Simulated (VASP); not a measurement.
# Li33F31 (a cell with a defect) in VASP: further runs, part 2 of 2

VASP 6.6.1. Earlier steps stand in the parts before.

### Step 3. Single point, PBEsol, collinear spin

Contents of INCAR:

```
SYSTEM = Li33F31
ALGO = Normal ; EDIFF = 1E-6
ENCUT = 520 ; GGA = PS
ISIF = 2 ; ISMEAR = -1
ISPIN = 2 ; ISYM = 0
LASPH = .TRUE. ; LCHARG = .FALSE.
LORBIT = 11 ; LREAL = Auto
LWAVE = .FALSE. ; MAGMOM = 0 0 0 0 0 0 0 0 0 0 0 0 0 0 0 0 0 0 0 0 0 0 0 0 0 0 0 0 0 0 0 0.143 0 0 0 0.143 0 0 0 0.143 0 0.143 0 0.143 0 0 0 0 0 0 0.143 0.143 0 0 0 0 0 0 0 0 0 0 0 0
NBANDS = 200 ; NELECT = 313.0
NELM = 150 ; PREC = Accurate
SIGMA = 0.05
```

Contents of KPOINTS:

```
Automatic mesh
0
Gamma
  1 1 1
  0.25 0.25 0.25
```

Contents of POSCAR:

```
Li33F31
1.0
    8.0151850000      0.0000000000      0.0000000000
    0.0000000000      8.0151850000      0.0000000000
    0.0000000000      0.0000000000      8.0151850000
F Li
31 33
Direct
    0.2484240000      0.0021550000      0.9979780000
    0.2484090000      0.9949900000      0.4982880000
    0.2477480000      0.5021900000      0.0052690000
    0.7485570000      0.0012920000      0.9985020000
    0.7478220000      0.0024890000      0.4983140000
    0.7476250000      0.5015880000      0.9975190000
    0.7549950000      0.5020230000      0.4978270000
    0.9989430000      0.2534790000      0.9985830000
    0.0019470000      0.2572740000      0.4966440000
    0.9996480000      0.7501100000      0.9982350000
    0.0038650000      0.7462430000      0.4982970000
    0.4986690000      0.2514260000      0.0006660000
    0.4893990000      0.2608010000      0.4946590000
    0.4964350000      0.7508150000      0.9981180000
    0.4932990000      0.7483550000      0.4964750000
    0.0001770000      0.0019080000      0.2501280000
    0.9990450000      0.0018360000      0.7468010000
    0.0039600000      0.5018560000      0.2539800000
    0.0008070000      0.5035000000      0.7433210000
    0.4968350000      0.0017640000      0.2493040000
    0.4984480000      0.9990290000      0.7481700000
    0.4936210000      0.5034030000      0.2504100000
    0.4900430000      0.5055750000      0.7407410000
    0.2467490000      0.2568370000      0.2505160000
    0.2446500000      0.2592840000      0.7417960000
    0.2483160000      0.7461160000      0.2540310000
    0.2464360000      0.7491790000      0.7433840000
    0.7485420000      0.2534620000      0.2493640000
    0.7506270000      0.2516710000      0.7481200000
    0.7483270000      0.7501890000      0.2495390000
    0.7480070000      0.7507440000      0.7464280000
    0.3666860000      0.3824050000      0.6188150000
    0.9965390000      0.0017720000      0.9980780000
    0.9910310000      0.9953950000      0.4990790000
    0.9906400000      0.5016380000      0.0046300000
    0.9774420000      0.5033190000      0.4973970000
    0.5005250000      0.9976510000      0.0028000000
    0.5009340000      0.9988100000      0.4971360000
    0.5005910000      0.5022340000      0.0009770000
    0.5437180000      0.5283540000      0.4701390000
    0.2476060000      0.2491770000      0.0008760000
    0.2214550000      0.2058700000      0.4697720000
    0.2478530000      0.7594430000      0.0048690000
    0.2470100000      0.7726790000      0.4971130000
    0.7523840000      0.2494210000      0.0023260000
    0.7514230000      0.2492910000      0.4976230000
    0.7485250000      0.7534580000      0.9984490000
    0.7544550000      0.7591950000      0.4978040000
    0.2491070000      0.9950470000      0.2407000000
    0.2470820000      0.9992000000      0.7510240000
    0.2475270000      0.5031930000      0.2274720000
    0.2198070000      0.5301670000      0.7945310000
    0.7482380000      0.0018490000      0.2466260000
    0.7527910000      0.9977890000      0.7502580000
    0.7543630000      0.5016170000      0.2406500000
    0.7510370000      0.5022020000      0.7505990000
    0.9943630000      0.2515160000      0.2442510000
    0.9959510000      0.2512130000      0.7491380000
    0.9979760000      0.7523660000      0.2479990000
    0.9940840000      0.7560150000      0.7486060000
    0.4992610000      0.2512740000      0.2454400000
    0.5242110000      0.2253490000      0.7742550000
    0.4987220000      0.7555210000      0.2443140000
    0.4985460000      0.7543640000      0.7485560000
```

Potentials or basis: VASP PAW PBE potentials, release 64 (F, Li_sv).

Run with:

```
cat potpaw_PBE.64/F/POTCAR potpaw_PBE.64/Li_sv/POTCAR > POTCAR
mpirun -np 1 vasp_std > vasp.out
```

Run time: 21 min. Hardware: 1 thread of Intel Xeon (Emerald Rapids), shared host; peak memory 0.95 GiB.

The run converged. Its results:

```yaml
Free_energy: -315.2842 eV
Largest_force: 0.067 eV/Å
Net_moment: 0.00 μB per cell
Valence_electrons_inside_the_program's_atomic_spheres: F 6.11, 6.14, 6.10 (each value once); Li 2.16, 2.07, 2.08, 2.06, 2.11, 2.09 (each value once)
```

Forces in eV/Å, atoms in the order of the input:
```
F    0.000  0.001 -0.006
F    0.000 -0.025  0.000
F    0.005 -0.005  0.019
F   -0.001  0.011  0.000
F   -0.003  0.000  0.002
F    0.002 -0.005  0.003
F    0.024 -0.004  0.003
F    0.001 -0.006 -0.013
F   -0.021 -0.005  0.011
F    0.010  0.001  0.000
F    0.004 -0.002  0.001
F   -0.005  0.003  0.018
F    0.037 -0.043 -0.036
F    0.002  0.003  0.009
F   -0.007  0.023 -0.006
F   -0.001 -0.005  0.000
F    0.005  0.002 -0.001
F    0.003  0.008  0.003
F   -0.014 -0.003 -0.003
F    0.001  0.004  0.004
F   -0.004 -0.006 -0.003
F   -0.004 -0.002 -0.016
F    0.027  0.015  0.027
F    0.010 -0.001 -0.018
F   -0.025 -0.036  0.030
F    0.000 -0.002  0.004
F   -0.006  0.022 -0.008
F   -0.013 -0.005 -0.002
F    0.019 -0.001 -0.002
F    0.000  0.000  0.011
F    0.011  0.005  0.001
Li  -0.036  0.051 -0.024
Li   0.018  0.008  0.004
Li   0.000  0.012 -0.011
Li  -0.005 -0.008  0.002
Li   0.031 -0.012 -0.007
Li  -0.023 -0.009 -0.012
Li   0.003  0.002  0.010
Li   0.009  0.017 -0.017
Li  -0.043 -0.018  0.037
Li  -0.010 -0.003  0.001
Li   0.016  0.052  0.017
Li   0.020 -0.003 -0.012
Li   0.010 -0.038  0.008
Li   0.002  0.027  0.002
Li  -0.002  0.001 -0.008
Li  -0.017 -0.021 -0.016
Li  -0.012 -0.002  0.017
Li  -0.010  0.016 -0.001
Li   0.010  0.003  0.004
Li  -0.007 -0.014  0.035
Li   0.035 -0.021 -0.048
Li   0.002  0.005  0.017
Li  -0.014 -0.010 -0.018
Li   0.004 -0.005 -0.005
Li  -0.016  0.018  0.007
Li   0.008  0.005  0.006
Li   0.001  0.003 -0.005
Li   0.002 -0.008  0.003
Li  -0.003 -0.007 -0.004
Li  -0.008  0.002  0.007
Li  -0.022  0.028 -0.024
Li  -0.003 -0.003 -0.003
Li   0.006 -0.012  0.005
```

Levels at points of the mesh, in eV from the Fermi level:
Spin up:
| k point | band 154 | band 155 | band 156 | band 157 | band 158 | band 159 | band 160 | band 161 |
| --- | --- | --- | --- | --- | --- | --- | --- | --- |
| (0.25, 0.25, 0.25) | -0.13 | -0.13 | -0.09 | -0.08 | 6.65 | 9.69 | 10.22 | 10.24 |
Spin down:
| k point | band 153 | band 154 | band 155 | band 156 | band 157 | band 158 | band 159 | band 160 | band 161 | band 162 |
| --- | --- | --- | --- | --- | --- | --- | --- | --- | --- | --- |
| (0.25, 0.25, 0.25) | -0.14 | -0.13 | -0.13 | -0.09 | -0.08 | 6.64 | 9.69 | 10.22 | 10.24 | 10.57 |

Caveat: the cell carries a net charge on a neutralising background, which shifts energy and pressure; the cell is charged against a uniform background, so pressure and absolute levels hang on convention; the PAW data sets were made with another functional, which shifts forces and pressure a little.
